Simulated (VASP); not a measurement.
# ZnO: single point with PBE

ZnO:

```
CELL_PARAMETERS angstrom
3.20539 0.00000 0.00000
-1.60270 2.77595 0.00000
0.00000 0.00000 5.13535
ATOMIC_POSITIONS crystal
Zn 0.33333 0.66667 0.50000
Zn 0.66667 0.33333 0.00000
O 0.66667 0.33333 0.37901
O 0.33333 0.66667 0.87901
```

| Quantity | Value |
| --- | --- |
| Program | VASP 6.6.1 |
| Task | single point |
| Functional | PBE |
| Potentials or basis | VASP PAW PBE potentials, release 64 (Zn, O) |
| Cutoff | 600 eV |
| k mesh | 7 × 7 × 4 |
| Occupations | methfessel-paxton, width 0.02 eV |
| Spin | no spin polarisation |

- Pressure: 12.7 GPa
- Largest force: 0.090 eV/Å
- Band gap on the k mesh: 0.85 eV

Forces in eV/Å, atoms in the order of the input:
```
Zn   0.000  0.000 -0.090
Zn   0.000  0.000 -0.090
O    0.000  0.000  0.090
O    0.000  0.000  0.090
```

Stress tensor (GPa, compression positive):
```
12.03  0.00  0.00
 0.00 12.03  0.00
 0.00  0.00 14.02
```

Levels at points of the mesh, in eV from the valence-band top:
| k point | band 16 | band 17 | band 18 | band 19 | band 20 | band 21 |
| --- | --- | --- | --- | --- | --- | --- |
| (0.00, 0.00, 0.00) | -0.08 | 0.00 | 0.00 | 0.85 | 5.36 | 8.40 |
| (0.00, 0.00, 0.50) | -0.43 | -0.43 | -0.43 | 3.56 | 3.56 | 10.29 |

Run time: 36 s on 1 thread of Intel Xeon 8481C, on a shared host, peak memory 0.19 GiB.

Caveat: the cell stands under pressure. PBE gaps usually lie below the measured ones, often by a third to a half.
